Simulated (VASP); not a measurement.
# SiO (F-43m) in VASP: notebook

The runs below take SiO through single point, relaxation of cell and atoms, with PBE.

All numbers are computed with VASP 6.6.1; they aren't measurements. Logs are shortened: lines on timing, memory, paths and dates and some standing lists are left out, and cuts for length are marked.

### Step 1. The cell of the first run

The structure is cubic, space group F-43m (No. 216). Conventional cell: a = 4.867 Å, b = 4.867 Å, c = 4.867 Å, α = 90.00°, β = 90.00°, γ = 90.00°. Si (site symmetry -43m) has 4 O at 2.11 Å within 2.8 Å. O (site symmetry -43m) has 4 Si at 2.11 Å within 2.8 Å.

The cell was generated, and may not be a known phase.

### Step 2. Single point, PBE

Contents of INCAR:

```
  PREC = Accurate
  ENCUT = 520
  EDIFF = 1E-7
  ISMEAR = 0
  SIGMA = 0.1
  LREAL = F
  LASPH = T
  NELM = 80
  ALGO = Normal
  ISIF = 2
  LWAVE = F
  LCHARG = F
  GGA = PE
  NBANDS = 12
```

Contents of KPOINTS:

```
Automatic mesh
0
Gamma
  20 20 20
```

Contents of POSCAR:

```
SiO
1.0
    0.0000000000      2.4336414478      2.4336414478
    2.4336414478      0.0000000000      2.4336414478
    2.4336414478      2.4336414478      0.0000000000
Si O
1 1
Direct
    0.2500000000      0.2500000000      0.2500000000
    0.0000000000      0.0000000000      0.0000000000
```

Potentials or basis: VASP PAW PBE potentials, release 64 (Si, O).

Started as:

```bash
> cat potpaw_PBE.64/Si/POTCAR potpaw_PBE.64/O/POTCAR > POTCAR
> mpirun -np 1 vasp_std > vasp.out
```

OUTCAR:

```text
PREC = Accurate
   ENCUT = 520
   EDIFF = 1E-7
   ISMEAR = 0
   LREAL = F
   LASPH = T
   NELM = 80
   ISIF = 2
   GGA = PE

 ion  position               nearest neighbor table
   1  0.250  0.250  0.250-   2 2.11   2 2.11   2 2.11   2 2.11
   2  0.000  0.000  0.000-   1 2.11   1 2.11   1 2.11   1 2.11

  LATTYP: Found a face centered cubic cell.
 ALAT       =     4.8672828956

  Lattice vectors:

 A1 = (   0.0000000000,   2.4336414478,   2.4336414478)
 A2 = (   2.4336414478,   0.0000000000,   2.4336414478)
 A3 = (   2.4336414478,   2.4336414478,   0.0000000000)

Analysis of symmetry for initial positions (statically):
=====================================================================
 Subroutine PRICEL returns:
 Original cell was already a primitive cell.

 Routine SETGRP: Setting up the symmetry group for a
 face centered cubic supercell.

 Subroutine GETGRP returns: Found 24 space group operations
 (whereof 24 operations were pure point group operations)
 out of a pool of 48 trial point group operations.

The static configuration has the point symmetry T_d .

Analysis of symmetry for dynamics (positions and initial velocities):
=====================================================================
 Subroutine PRICEL returns:
 Original cell was already a primitive cell.

 Routine SETGRP: Setting up the symmetry group for a
 face centered cubic supercell.

 Subroutine GETGRP returns: Found 24 space group operations
 (whereof 24 operations were pure point group operations)
 out of a pool of 48 trial point group operations.

The dynamic configuration has the point symmetry T_d .

 Subroutine INISYM returns: Found 24 space group operations
 (whereof 24 operations are pure point group operations),
 and found     1 'primitive' translations

----------------------------------------------------------------------------------------

                                     Primitive cell

  volume of cell :      28.8270

  direct lattice vectors                    reciprocal lattice vectors
     0.000000000  2.433641448  2.433641448    -0.205453437  0.205453437  0.205453437
     2.433641448  0.000000000  2.433641448     0.205453437 -0.205453437  0.205453437
     2.433641448  2.433641448  0.000000000     0.205453437  0.205453437 -0.205453437

  length of vectors
     3.441688741  3.441688741  3.441688741     0.355855792  0.355855792  0.355855792

  position of ions in fractional coordinates (direct lattice)
     0.250000000  0.250000000  0.250000000
     0.000000000  0.000000000  0.000000000

  ion indices of the primitive-cell ions
   primitive index   ion index
                 1           1
                 2           2

----------------------------------------------------------------------------------------

 KPOINTS: Automatic mesh

Automatic generation of k-mesh.
 Grid dimensions read from file:
 generate k-points for:   20   20   20

 Generating k-lattice:

  Cartesian coordinates                     Fractional coordinates (reciprocal lattice)
    -0.010272672  0.010272672  0.010272672     0.050000000  0.000000000  0.000000000
     0.010272672 -0.010272672  0.010272672     0.000000000  0.050000000  0.000000000
     0.010272672  0.010272672 -0.010272672     0.000000000  0.000000000  0.050000000

  Length of vectors
     0.017792790  0.017792790  0.017792790

  Shift w.r.t. Gamma in fractional coordinates (k-lattice)
     0.000000000  0.000000000  0.000000000

 Subroutine IBZKPT returns following result:
 ===========================================

 Found    256 irreducible k-points:

 Following reciprocal coordinates:
            Coordinates               Weight
  0.000000  0.000000  0.000000      1.000000
  0.050000  0.000000  0.000000      8.000000
  0.100000  0.000000  0.000000      8.000000
  0.150000  0.000000  0.000000      8.000000
  0.200000  0.000000  0.000000      8.000000
  0.250000  0.000000  0.000000      8.000000
[... 16 lines left out ...]
 -0.400000  0.050000  0.000000     24.000000
 -0.350000  0.050000  0.000000     24.000000
 [... further k-points ...]
   k-points           NKPTS =    256   k-points in BZ     NKDIM =    256   number of bands    NBANDS=     12
   number of dos      NEDOS =    301   number of ions     NIONS =      2
   total plane-waves  NPLWV =  21952
   dimension x,y,z NGX =    28 NGY =   28 NGZ =   28
   dimension x,y,z NGXF=    56 NGYF=   56 NGZF=   56
   ions per type =               1   1
   NGX,Y,Z   is equivalent  to a cutoff of  13.53, 13.53, 13.53 a.u.
   NGXF,Y,Z  is equivalent  to a cutoff of  27.05, 27.05, 27.05 a.u.
 SYSTEM =  unknown system
   PREC   = accura    normal or accurate (medium, high low for compatibility)
   ISTART =      0    job   : 0-new  1-cont  2-samecut
   ICHARG =      2    charge: 1-file 2-atom 10-const
   ISPIN  =      1    spin polarized calculation?
   LNONCOLLINEAR =      F non collinear calculations
   LSORBIT =      F    spin-orbit coupling
   LASPH  =      T    aspherical Exc in radial PAW
   ENCUT  =  520.0 eV  38.22 Ry    6.18 a.u.   6.40  6.40  6.40*2*pi/ulx,y,z
   NELM   =     80;   NELMIN=  2; NELMDL= -5     # of ELM steps
   EDIFF  = 0.1E-06   stopping-criterion for ELM
   LREAL  =      F    real-space projection
   EDIFFG = 0.1E-05   stopping-criterion for IOM
   NSW    =      0    number of steps for IOM
   IBRION =     -1    ionic relax: 0-MD 1-quasi-New 2-CG
   NFREE  =      0    steps in history (QN), initial steepest desc. (CG)
   ISIF   =      2    stress and relaxation
   ISYM   =      2    0-nonsym 1-usesym 2-fastsym
   POTIM  = 0.5000    time-step for ionic-motion
   TEBEG  =    0.0;   TEEND  =   0.0 temperature during run
   PSTRESS=    0.0 pullay stress
   NELECT =      10.0000    total number of electrons
   NUPDOWN=      -1.0000    fix difference up-down
   EMIN   =  10.00;   EMAX   =-10.00  energy-range for DOS
   EFERMI =   0.00;   METHOD = LEGACY
   ISMEAR =     0;   SIGMA  =   0.10  broadening in eV -4-tet -1-fermi 0-gaus
   EFERMI_NEDOS =   21; number of points for ismear=-14 and -15
   IALGO  =     38    algorithm
   IMIX   =      4    mixing-type and parameters
     AMIX     =   0.40;   BMIX     =  1.00
     AMIX_MAG =   1.60;   BMIX_MAG =  1.00
  volume/ion in A,a.u.               =      14.41        97.27
  Fermi-wavevector in a.u.,A,eV,Ry     =   1.150292  2.173737 18.002855  1.323173
  Thomas-Fermi vector in A             =   2.286957
   LORBIT       =      0    0 simple, 1 ext, 2 COOP (PROOUT), +10 PAW based schemes
   GGA     = PE    functional components
   LHFCALC =     F    Hartree Fock is set to
   AEXX    =    0.0000 exact exchange contribution
   IVDW    =     0    specifies the selected vdW correction
   LEPSILON=     F    determine dielectric tensor
   LRPA    =     F    only Hartree local field effects (RPA)
 non-spin polarized calculation
 Gauss-broadening in eV      SIGMA  =   0.10
  energy-cutoff  :      520.00
  volume of cell :       28.83
 maximum number of plane-waves:       794
 NGX is ok and might be reduce to    28
   NGX = 13   NGY = 13   NGZ = 13

 number of electron      10.0000002 magnetization

 Free energy of the ion-electron system (eV)
  ---------------------------------------------------
  ext. energy  EPLUGINS =         0.00000000
  ---------------------------------------------------
  free energy    TOTEN  =       -11.01446415 eV

  energy without entropy =      -11.01087950  energy(sigma->0) =      -11.01267183

 E-fermi :   6.3415     XC(G=0):  -9.9339

 val. band max:        6.3384960945   @ k =   0.5000   0.4000   0.0500
 cond. band min:       6.3539892600   @ k =  -0.3000   0.4000   0.1500
 fundamental gap:      0.0154931656
 Fermi energy:         6.3414766765

 k-point     1 :       0.0000    0.0000    0.0000
  band No.  band energies     occupation
      1     -14.6091      2.00000
      2       0.2161      2.00000
      3       0.9737      2.00000
      4       0.9737      2.00000
      5       0.9737      2.00000
      6       9.9575      0.00000
      7       9.9575      0.00000
      8       9.9575      0.00000
      9      16.6742      0.00000
     10      17.8093      0.00000
     11      17.8093      0.00000
     12      18.5250      0.00000

 k-point     2 :       0.0500    0.0000    0.0000
  band No.  band energies     occupation
      1     -14.5949      2.00000
      2      -0.1085      2.00000
      3       0.9624      2.00000
      4       0.9624      2.00000
      5       1.2938      2.00000
      6       9.8531      0.00000
      7       9.9782      0.00000
      8       9.9782      0.00000
      9      16.8282      0.00000
     10      17.4443      0.00000
     11      17.4443      0.00000
     12      18.4006      0.00000

 k-point     3 :       0.1000    0.0000    0.0000
  band No.  band energies     occupation
      1     -14.5532      2.00000
      2      -0.6409      2.00000
      3       0.9299      2.00000
      4       0.9299      2.00000
      5       1.8109      2.00000
      6       9.5817      0.00000
      7      10.0339      0.00000
      8      10.0339      0.00000
      9      16.9581      0.00000
     10      16.9581      0.00000
     11      17.1513      0.00000
     12      18.2028      0.00000
[... 286 lines left out ...]
 k-point    23 :      -0.4000    0.0500    0.0000
  band No.  band energies     occupation
      1     -14.0021      2.00000
      2      -3.2646      2.00000
      3       0.4440      2.00000
      4       0.5973      2.00000
      5       3.9442      2.00000
      6       8.2255      0.00000
      7      10.0917      0.00000
      8      10.2032      0.00000
      9      16.0455      0.00000
     10      16.7459      0.00000
     11      17.1365      0.00000
     12      20.0147      0.00000

 k-point    24 :      -0.3500    0.0500    0.0000
  band No.  band energies     occupation
      1     -14.0708      2.00000
      2      -3.0400      2.00000
      3       0.4729      2.00000
      4       0.6494      2.00000
      5       3.8416      2.00000
      6       8.2526      0.00000
      7      10.1313      0.00000
      8      10.2239      0.00000
      9      16.0552      0.00000
     10      16.3822      0.00000
     11      17.0717      0.00000
     12      20.1766      0.00000

 [... further k-points ...]

------------------------ aborting loop because EDIFF is reached ----------------------------------------

  FORCE on cell =-STRESS in cart. coord.  units (eV):
  Direction    XX          YY          ZZ          XY          YZ          ZX
  --------------------------------------------------------------------------------------
  -------------------------------------------------------------------------------------
  Total        0.0111146      0.0111146      0.0111146      0.0000000      0.0000000     -0.0000000
  in kB        0.6177409      0.6177409      0.6177409      0.0000000      0.0000000     -0.0000000
  external PRESSURE =       0.6177409 kB  Pullay stress =       0.0000000 kB

 VOLUME and BASIS-vectors are now :
 -----------------------------------------------------------------------------
  energy-cutoff  :      520.00
  volume of cell :       28.83
      direct lattice vectors                 reciprocal lattice vectors
     0.000000000  2.433641448  2.433641448    -0.205453437  0.205453437  0.205453437
     2.433641448  0.000000000  2.433641448     0.205453437 -0.205453437  0.205453437
     2.433641448  2.433641448  0.000000000     0.205453437  0.205453437 -0.205453437

 POSITION                                       TOTAL-FORCE (eV/Angst)
 -----------------------------------------------------------------------------------
      1.21682      1.21682      1.21682        -0.000000     -0.000000     -0.000000
      0.00000      0.00000      0.00000         0.000000      0.000000      0.000000
 -----------------------------------------------------------------------------------
    total drift:                               -0.000000     -0.000000     -0.000000

  FREE ENERGIE OF THE ION-ELECTRON SYSTEM (eV)
  ---------------------------------------------------
  free  energy   TOTEN  =       -11.0144641538 eV

  energy  without entropy=      -11.0108795029  energy(sigma->0) =      -11.01267183
```

Run time: 53 s. Hardware: 1 thread of AMD EPYC 9R45 (Zen 5), shared host; peak memory 0.18 GiB.

What came out:

```yaml
Free_energy: -11.0145 eV
Pressure: 0.1 GPa
Band_gap_on_the_k_mesh: zero (bands 5 and 6 overlap by 0.53 eV)
```

Levels at points of the mesh, in eV from the Fermi level:
| k point | band 3 | band 4 | band 5 | band 6 | band 7 | band 8 |
| --- | --- | --- | --- | --- | --- | --- |
| (0.00, 0.00, 0.00) | -5.37 | -5.37 | -5.37 | 3.62 | 3.62 | 3.62 |
| (0.50, 0.00, 0.00) | -5.78 | -5.78 | -2.48 | 1.91 | 3.81 | 3.81 |
| (0.50, 0.50, 0.00) | -6.60 | -6.60 | -1.48 | -0.18 | 5.33 | 5.33 |

(Continued in part 2 of 2.)

The gap in the log of VASP goes by the Fermi energy; the results here count the filled bands.